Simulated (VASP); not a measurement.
Crystal: MnO.

```
Mn O
1.0
     0.00000    2.22391    2.22391
     2.22391    0.00000    2.22391
     2.22391    2.22391    0.00000
Mn O
1 1
Direct
  0.00000 0.00000 0.00000
  0.50000 0.50000 0.50000
```

- Program: VASP 6.6.1
- Task: relaxation of cell and atoms
- Functional: HF
- Potentials or basis: VASP PAW PBE potentials, release 64 (Mn_pv, O)
- Cutoff: 600 eV
- k mesh: 5 × 5 × 5
- Occupations: fermi-dirac, width 0.05 eV
- Spin: collinear spin, ferromagnetic start
- Starting moments: [4.0, 0.0] μB

At the start: pressure 8.6 GPa; volume 11.00 Å³/atom.

**Question.** Where does the relaxation end?

**Answer.** Over 3 steps the energy falls by 14.1 meV/atom and the volume is 11.55 Å³/atom (+5.0 %); space group Fm-3m (No. 225, to 0.1 Å) before and after; moment 5.00 μB per cell.

The path:
| step | energy change (eV) | largest force (eV/Å) | pressure (GPa) | volume (Å³) |
| --- | --- | --- | --- | --- |
| 1 | 0.0000 | 0.0000 | 8.59 | 22.00 |
| 2 | -0.0147 | 0.0000 | -5.09 | 23.93 |
| 3 | -0.0283 | 0.0000 | -0.03 | 23.11 |

Final structure:
```
CELL_PARAMETERS angstrom
0.00000 2.26061 2.26061
2.26061 0.00000 2.26061
2.26061 2.26061 0.00000
ATOMIC_POSITIONS crystal
Mn 0.00000 0.00000 0.00000
O 0.50000 0.50000 0.50000
```

Caveat: the k points lie up to 0.48 Å⁻¹ apart in the final cell; the PAW data sets were made with another functional, which shifts forces and pressure a little; a cell with one magnetic atom can't hold antiferromagnetic order, which such compounds often take.

Cost: the HF cell relaxation behind this (2 atoms in its input) took 40 min on 4 MPI ranks of virtual AMD Turin. Command: `mpirun -np 4 vasp_std > vasp.out`. The host was shared, so the time is rough.
